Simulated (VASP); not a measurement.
# Mg5Te2 (P6/mmm) in VASP: single point with PBE

Aim: the single point of Mg5Te2 with PBE.

All numbers are computed with VASP 6.6.1; they aren't measurements. Logs are shortened: lines on timing, memory, paths and dates and some standing lists are left out, and cuts for length are marked.

**1. The cell of the first run**

Symmetry: P6/mmm, No. 191, hexagonal system. Conventional cell: a = 6.116 Å, b = 6.116 Å, c = 10.705 Å, α = 90.00°, β = 90.00°, γ = 120.00°. Mg (site symmetry 6/mmm) has 2 Te at 2.61 Å within 3.4 Å. Within 4.2 Å of Mg (site symmetry mmm) lie 6 Mg at 3.06 Å and 4 Te at 4.11 Å. Within 3.6 Å of Mg (site symmetry 6/mmm) lie 2 Te at 2.74 Å and 6 Mg at 3.06 Å. Within 3.4 Å of Te (site symmetry 6mm) lie 2 Mg at 2.61 to 2.74 Å.

The cell was generated, and may not be a known phase.

**2. Single point, PBE**

INCAR

```
SYSTEM = Mg5Te2
PREC = Accurate
ENCUT = 600
EDIFF = 1E-6
ISMEAR = 0
SIGMA = 0.2
LREAL = .FALSE.
LASPH = .TRUE.
NELM = 120
ALGO = Normal
ISIF = 2
LWAVE = .FALSE.
LCHARG = .TRUE.
GGA = PE
LELF = .TRUE.
LVHAR = .TRUE.
NBANDS = 20
GGA_COMPAT = .FALSE.
```

KPOINTS

```
regular mesh
0
G
  4 4 2
  0 0 0
```

POSCAR

```
Mg5Te2
1.0
    6.1159474649     -0.0000000042      0.0000000000
   -3.0579737288      5.2965658748      0.0000000000
    0.0000000000      0.0000000000     10.7048838039
Mg Te
5 2
Direct
    0.0000000000      0.0000000000      0.5000000000
    0.5000000000      0.0000000000      0.0000000000
    0.0000000000      0.5000000000      0.0000000000
    0.5000000000      0.5000000000      0.0000000000
    0.0000000000      0.0000000000      0.0000000000
    0.0000000000      0.0000000000      0.7441608311
    0.0000000000      0.0000000000      0.2558391689
```

Potentials or basis: VASP PAW PBE potentials, release 64 (Mg, Te).

The run is started by

```console
$ cat potpaw_PBE.64/Mg/POTCAR potpaw_PBE.64/Te/POTCAR > POTCAR
$ mpirun -np 1 vasp_std > vasp.out
```

OUTCAR:

```text
SYSTEM = Mg5Te2
   PREC = Accurate
   ENCUT = 600
   EDIFF = 1E-6
   ISMEAR = 0
   LREAL = .FALSE.
   LASPH = .TRUE.
   NELM = 120
   ISIF = 2
   GGA = PE

 ion  position               nearest neighbor table
   1  0.000  0.000  0.500-   6 2.61   7 2.61
   2  0.500  0.000  0.000-   4 3.06   4 3.06   3 3.06   3 3.06   5 3.06   5 3.06
   3  0.000  0.500  0.000-   5 3.06   5 3.06   2 3.06   2 3.06   4 3.06   4 3.06
   4  0.500  0.500  0.000-   2 3.06   2 3.06   5 3.06   5 3.06   3 3.06   3 3.06
   5  0.000  0.000  0.000-   6 2.74   7 2.74   3 3.06   3 3.06   4 3.06   4 3.06   2 3.06   2 3.06

   6  0.000  0.000  0.744-   1 2.61   5 2.74
   7  0.000  0.000  0.256-   1 2.61   5 2.74

  LATTYP: Found a hexagonal cell.
 ALAT       =     6.1159474649
 C/A-ratio  =     1.7503230473

  Lattice vectors:

 A1 = (   6.1159474649,  -0.0000000042,   0.0000000000)
 A2 = (  -3.0579737288,   5.2965658748,   0.0000000000)
 A3 = (   0.0000000000,   0.0000000000,  10.7048838039)

Analysis of symmetry for initial positions (statically):
=====================================================================
 Subroutine PRICEL returns:
 Original cell was already a primitive cell.

 Routine SETGRP: Setting up the symmetry group for a
 hexagonal supercell.

 Subroutine GETGRP returns: Found 24 space group operations
 (whereof 24 operations were pure point group operations)
 out of a pool of 24 trial point group operations.

The static configuration has the point symmetry D_6h.

Analysis of symmetry for dynamics (positions and initial velocities):
=====================================================================
 Subroutine PRICEL returns:
 Original cell was already a primitive cell.

 Routine SETGRP: Setting up the symmetry group for a
 hexagonal supercell.

 Subroutine GETGRP returns: Found 24 space group operations
 (whereof 24 operations were pure point group operations)
 out of a pool of 24 trial point group operations.

The dynamic configuration has the point symmetry D_6h.

 Subroutine INISYM returns: Found 24 space group operations
 (whereof 24 operations are pure point group operations),
 and found     1 'primitive' translations

----------------------------------------------------------------------------------------

                                     Primitive cell

  volume of cell :     346.7689

  direct lattice vectors                    reciprocal lattice vectors
     6.115947465 -0.000000004  0.000000000     0.163506964  0.094400789  0.000000000
    -3.057973729  5.296565875  0.000000000     0.000000000  0.188801579  0.000000000
     0.000000000  0.000000000 10.704883804     0.000000000  0.000000000  0.093415306

  length of vectors
     6.115947465  6.115947465 10.704883804     0.188801579  0.188801579  0.093415306

  position of ions in fractional coordinates (direct lattice)
     0.000000000  0.000000000  0.500000000
     0.500000000  0.000000000  0.000000000
     0.000000000  0.500000000  0.000000000
     0.500000000  0.500000000  0.000000000
     0.000000000  0.000000000  0.000000000
     0.000000000  0.000000000  0.744160831
     0.000000000  0.000000000  0.255839169

  ion indices of the primitive-cell ions
   primitive index   ion index
                 1           1
                 2           2
                 3           3
                 4           4
                 5           5
                 6           6
                 7           7

----------------------------------------------------------------------------------------

 KPOINTS: regular mesh

Automatic generation of k-mesh.
 Grid dimensions read from file:
 generate k-points for:    4    4    2

 Generating k-lattice:

  Cartesian coordinates                     Fractional coordinates (reciprocal lattice)
     0.040876741  0.023600197  0.000000000     0.250000000  0.000000000  0.000000000
     0.000000000  0.047200395  0.000000000     0.000000000  0.250000000  0.000000000
     0.000000000  0.000000000  0.046707653     0.000000000  0.000000000  0.500000000

  Length of vectors
     0.047200395  0.047200395  0.046707653

  Shift w.r.t. Gamma in fractional coordinates (k-lattice)
     0.000000000  0.000000000  0.000000000

 Subroutine IBZKPT returns following result:
 ===========================================

 Found      8 irreducible k-points:

 Following reciprocal coordinates:
            Coordinates               Weight
  0.000000  0.000000  0.000000      1.000000
  0.250000  0.000000  0.000000      6.000000
  0.500000  0.000000  0.000000      3.000000
  0.250000  0.250000  0.000000      6.000000
  0.000000  0.000000  0.500000      1.000000
  0.250000  0.000000  0.500000      6.000000
  0.500000  0.000000  0.500000      3.000000
  0.250000  0.250000  0.500000      6.000000
   k-points           NKPTS =      8   k-points in BZ     NKDIM =      8   number of bands    NBANDS=     20
   number of dos      NEDOS =    301   number of ions     NIONS =      7
   total plane-waves  NPLWV = 225000
   dimension x,y,z NGX =    50 NGY =   50 NGZ =   90
   dimension x,y,z NGXF=   100 NGYF=  100 NGZF=  180
   ions per type =               5   2
   NGX,Y,Z   is equivalent  to a cutoff of  13.59, 13.59, 13.98 a.u.
   NGXF,Y,Z  is equivalent  to a cutoff of  27.18, 27.18, 27.95 a.u.
 SYSTEM =  Mg5Te2
   PREC   = accura    normal or accurate (medium, high low for compatibility)
   ISTART =      0    job   : 0-new  1-cont  2-samecut
   ICHARG =      2    charge: 1-file 2-atom 10-const
   ISPIN  =      1    spin polarized calculation?
   LNONCOLLINEAR =      F non collinear calculations
   LSORBIT =      F    spin-orbit coupling
   LASPH  =      T    aspherical Exc in radial PAW
   ENCUT  =  600.0 eV  44.10 Ry    6.64 a.u.  12.22 12.22 21.38*2*pi/ulx,y,z
   NELM   =    120;   NELMIN=  2; NELMDL= -5     # of ELM steps
   EDIFF  = 0.1E-05   stopping-criterion for ELM
   LREAL  =      F    real-space projection
   EDIFFG = 0.1E-04   stopping-criterion for IOM
   NSW    =      0    number of steps for IOM
   IBRION =     -1    ionic relax: 0-MD 1-quasi-New 2-CG
   NFREE  =      0    steps in history (QN), initial steepest desc. (CG)
   ISIF   =      2    stress and relaxation
   ISYM   =      2    0-nonsym 1-usesym 2-fastsym
   POTIM  = 0.5000    time-step for ionic-motion
   TEBEG  =    0.0;   TEEND  =   0.0 temperature during run
   PSTRESS=    0.0 pullay stress
   NELECT =      22.0000    total number of electrons
   NUPDOWN=      -1.0000    fix difference up-down
   EMIN   =  10.00;   EMAX   =-10.00  energy-range for DOS
   EFERMI =   0.00;   METHOD = LEGACY
   ISMEAR =     0;   SIGMA  =   0.20  broadening in eV -4-tet -1-fermi 0-gaus
   EFERMI_NEDOS =   21; number of points for ismear=-14 and -15
   IALGO  =     38    algorithm
   IMIX   =      4    mixing-type and parameters
     AMIX     =   0.40;   BMIX     =  1.00
     AMIX_MAG =   1.60;   BMIX_MAG =  1.00
  volume/ion in A,a.u.               =      49.54       334.30
  Fermi-wavevector in a.u.,A,eV,Ry     =   0.652934  1.233866  5.800467  0.426322
  Thomas-Fermi vector in A             =   1.723012
   LORBIT       =      0    0 simple, 1 ext, 2 COOP (PROOUT), +10 PAW based schemes
   GGA     = PE    functional components
   LHFCALC =     F    Hartree Fock is set to
   AEXX    =    0.0000 exact exchange contribution
   IVDW    =     0    specifies the selected vdW correction
   LEPSILON=     F    determine dielectric tensor
   LRPA    =     F    only Hartree local field effects (RPA)
 non-spin polarized calculation
 Gauss-broadening in eV      SIGMA  =   0.20
  energy-cutoff  :      600.00
  volume of cell :      346.77
 maximum number of plane-waves:     11586
 NGX is ok and might be reduce to    50

 number of electron      22.0000000 magnetization

 Free energy of the ion-electron system (eV)
  ---------------------------------------------------
  ext. energy  EPLUGINS =         0.00000000
  ---------------------------------------------------
  free energy    TOTEN  =       -12.78269644 eV

  energy without entropy =      -12.70807500  energy(sigma->0) =      -12.74538572

 E-fermi :   0.1284     XC(G=0):  -5.9094

 val. band max:        0.1256694976   @ k =   0.5000   0.0000   0.5000
 cond. band min:       0.1408127829   @ k =   0.5000   0.0000   0.5000
 fundamental gap:      0.0151432853
 Fermi energy:         0.1283865975

 k-point     1 :       0.0000    0.0000    0.0000
  band No.  band energies     occupation
      1     -10.3597      2.00000
      2     -10.2160      2.00000
      3      -5.2151      2.00000
      4      -2.8366      2.00000
      5      -2.7888      2.00000
      6      -1.7161      2.00000
[... 12 lines left out ...]
     19       4.1502      0.00000
     20       4.3701      0.00000

 k-point     2 :       0.2500    0.0000    0.0000
  band No.  band energies     occupation
      1     -10.3473      2.00000
      2     -10.2079      2.00000
      3      -4.9761      2.00000
      4      -3.2078      2.00000
      5      -2.7501      2.00000
      6      -1.9049      2.00000
[... 12 lines left out ...]
     19       3.8167      0.00000
     20       3.9917      0.00000

 k-point     3 :       0.5000    0.0000    0.0000
  band No.  band energies     occupation
      1     -10.3347      2.00000
      2     -10.1998      2.00000
      3      -4.5228      2.00000
      4      -3.8262      2.00000
      5      -2.7064      2.00000
      6      -2.1921      2.00000
[... 12 lines left out ...]
     19       3.7627      0.00000
     20       3.9972      0.00000

 k-point     4 :       0.2500    0.2500    0.0000
  band No.  band energies     occupation
      1     -10.3347      2.00000
      2     -10.1998      2.00000
      3      -4.5780      2.00000
      4      -3.5342      2.00000
      5      -2.9185      2.00000
      6      -2.7073      2.00000
[... 12 lines left out ...]
     19       4.0962      0.00000
     20       4.2074      0.00000

 k-point     5 :       0.0000    0.0000    0.5000
  band No.  band energies     occupation
      1     -10.2925      2.00000
      2     -10.2880      2.00000
      3      -5.0830      2.00000
      4      -3.5606      2.00000
      5      -2.1464      2.00000
      6      -1.6537      2.00000
[... 12 lines left out ...]
     19       3.5082      0.00000
     20       4.1316      0.00000

 k-point     6 :       0.2500    0.0000    0.5000
  band No.  band energies     occupation
      1     -10.2840      2.00000
      2     -10.2755      2.00000
      3      -4.8262      2.00000
      4      -3.5187      2.00000
      5      -2.9036      2.00000
      6      -1.8550      2.00000
[... 12 lines left out ...]
     19       3.2852      0.00000
     20       3.4436      0.00000

 k-point     7 :       0.5000    0.0000    0.5000
  band No.  band energies     occupation
      1     -10.2754      2.00000
      2     -10.2630      2.00000
      3      -4.2417      2.00000
      4      -3.8210      2.00000
      5      -3.4749      2.00000
      6      -2.0186      2.00000
[... 12 lines left out ...]
     19       3.3558      0.00000
     20       4.3865      0.00000

 k-point     8 :       0.2500    0.2500    0.5000
  band No.  band energies     occupation
      1     -10.2754      2.00000
      2     -10.2631      2.00000
      3      -4.3501      2.00000
      4      -3.4751      2.00000
      5      -3.4034      2.00000
      6      -2.9082      2.00000
[... 12 lines left out ...]
     19       4.0867      0.00000
     20       4.5055      0.00000

------------------------ aborting loop because EDIFF is reached ----------------------------------------

  FORCE on cell =-STRESS in cart. coord.  units (eV):
  Direction    XX          YY          ZZ          XY          YZ          ZX
  --------------------------------------------------------------------------------------
  -------------------------------------------------------------------------------------
  Total        0.2014103      0.2014103      0.0975486      0.0000000      0.0000000      0.0000000
  in kB        0.9305768      0.9305768      0.4507042      0.0000000      0.0000000      0.0000000
  external PRESSURE =       0.7706192 kB  Pullay stress =       0.0000000 kB

 VOLUME and BASIS-vectors are now :
 -----------------------------------------------------------------------------
  energy-cutoff  :      600.00
  volume of cell :      346.77
      direct lattice vectors                 reciprocal lattice vectors
     6.115947465 -0.000000004  0.000000000     0.163506964  0.094400789  0.000000000
    -3.057973729  5.296565875  0.000000000     0.000000000  0.188801579  0.000000000
     0.000000000  0.000000000 10.704883804     0.000000000  0.000000000  0.093415306

 POSITION                                       TOTAL-FORCE (eV/Angst)
 -----------------------------------------------------------------------------------
      0.00000      0.00000      5.35244         0.000000      0.000000      0.000000
      3.05797     -0.00000      0.00000         0.000000      0.000000      0.000000
     -1.52899      2.64828      0.00000         0.000000      0.000000      0.000000
      1.52899      2.64828      0.00000         0.000000      0.000000      0.000000
      0.00000      0.00000      0.00000         0.000000      0.000000      0.000000
      0.00000      0.00000      7.96616        -0.000000     -0.000000      0.000829
      0.00000      0.00000      2.73873        -0.000000      0.000000     -0.000829
 -----------------------------------------------------------------------------------
    total drift:                                0.000000     -0.000000     -0.000000

  FREE ENERGIE OF THE ION-ELECTRON SYSTEM (eV)
  ---------------------------------------------------
  free  energy   TOTEN  =       -12.7826964447 eV

  energy  without entropy=      -12.7080749957  energy(sigma->0) =      -12.74538572
```

Run time: 1.8 min. Hardware: 1 thread of Intel Xeon 8481C, shared host; peak memory 0.51 GiB.

What came out:

```
Free energy            : -12.7827 eV
Pressure               : 0.1 GPa
Band gap on the k mesh : zero (bands 11 and 12 overlap by 0.60 eV)
```

Caveat: semilocal functionals underestimate gaps, and a narrow one can read as zero; spin-orbit coupling is left out, which moves the levels of the heavy elements.
